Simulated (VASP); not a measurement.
Set up this calculation in VASP 6.6.1, as the native input.

| Item | Value |
| --- | --- |
| Task | single point |
| Functional | PBE |
| Potentials or basis | VASP PAW PBE potentials, release 64 (K_sv, Cd, I) |
| Cutoff | 500 eV |
| k mesh | 4 × 4 × 4 |
| Occupations | fermi-dirac, width 0.02 eV |
| Spin | no spin polarisation |
| Dipole correction | no |
| Further INCAR settings | ALGO = Normal; EDIFF = 1e-06; NBANDS = 29 |

The structure of KCdI3 lies in POSCAR:

```
KCdI3
1.0
    5.9666702194      0.0000000000      0.0000000000
    0.0000000000      5.9666702194      0.0000000000
    0.0000000000      0.0000000000      5.9666702194
K Cd I
1 1 3
Direct
    0.0000000000      0.0000000000      0.0000000000
    0.5000000000      0.5000000000      0.5000000000
    0.5000000000      0.5000000000      0.0000000000
    0.5000000000      0.0000000000      0.5000000000
    0.0000000000      0.5000000000      0.5000000000
```

This cell differs from its parent crystal: strain +0.5%.

The input as run:

INCAR

```
  ALGO = Normal
  EDIFF = 1E-6
  ENCUT = 500
  GGA = PE
  GGA_COMPAT = F
  ISIF = 2
  ISMEAR = -1
  LASPH = T
  LCHARG = T
  LELF = T
  LREAL = F
  LVHAR = T
  LWAVE = F
  NBANDS = 29
  NELM = 120
  PREC = Accurate
  SIGMA = 0.02
```

KPOINTS

```
k-points
0
Gamma
  4 4 4
```

Potentials or basis: VASP PAW PBE potentials, release 64 (K_sv, Cd, I).

The run is started by

```bash
$ cat potpaw_PBE.64/K_sv/POTCAR potpaw_PBE.64/Cd/POTCAR potpaw_PBE.64/I/POTCAR > POTCAR
$ mpirun -np 1 vasp_std > vasp.out
```

Results of the run:

```
Pressure               : 0.3 GPa
Band gap on the k mesh : zero (bands 21 and 22 overlap by 0.28 eV)
```

Caveat: the cell differs from its parent crystal (strain +0.5%); semilocal functionals underestimate gaps, and a narrow one can read as zero; spin-orbit coupling is left out, which moves the levels of the heavy elements.

Wall time 66 s on 1 thread of Intel Xeon 8481C, on a shared host, peak memory 0.34 GiB.
